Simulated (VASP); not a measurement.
Input of a VASP 6.6.1 run:

The input INCAR:

```
ALGO = Normal ; DIPOL = 0.5 0.5 0.512
EDIFF = 1E-6 ; ENCUT = 400
GGA = CA ; GGA_COMPAT = F
IDIPOL = 3 ; ISIF = 2
ISMEAR = 1 ; LASPH = T
LCHARG = F ; LDIPOL = T
LREAL = F ; LWAVE = F
NBANDS = 40 ; NELM = 120
NELMDL = -8 ; PREC = Accurate
SIGMA = 0.1
```

Contents of KPOINTS:

```
k-points
0
Gamma
  12 12 1
```

Contents of POSCAR:

```
Zr3WSe2
1.0
    3.2472578898      0.0000000000      0.0000000000
   -1.6236289449      2.8122078252      0.0000000000
    0.0000000000      0.0000000000     25.1132430564
Zr Se W
3 2 1
Direct
    0.3333333333      0.6666666667      0.2787373970
    0.6666666667      0.3333333333      0.3726582703
    0.3333333333      0.6666666667      0.4722339170
    0.3333333333      0.6666666667      0.5821094601
    0.3333333333      0.6666666667      0.7159383469
    1.0000000000      0.0000000000      0.6497708536
```

Potentials or basis: VASP PAW LDA potentials, release 64 (Zr_sv, Se, W_sv).

Launch:

```console
$ cat potpaw_LDA.64/Zr_sv/POTCAR potpaw_LDA.64/Se/POTCAR potpaw_LDA.64/W_sv/POTCAR > POTCAR
$ mpirun -np 1 vasp_std > vasp.out
```

(1) What does it give for the largest force?

(2) Estimate the band gap on the k mesh.

## Answers

(1) 0.103 eV/Å.

(2) zero (bands 31 and 32 overlap by 1.09 eV).

Caveat: spin-orbit coupling is left out, which moves the levels of the heavy elements.

Run time: the LDA single point behind this (6 atoms in its input) took 4.3 min (wall time) on one MPI rank of Intel Xeon (Emerald Rapids). The host was shared with other jobs, which can slow a run.
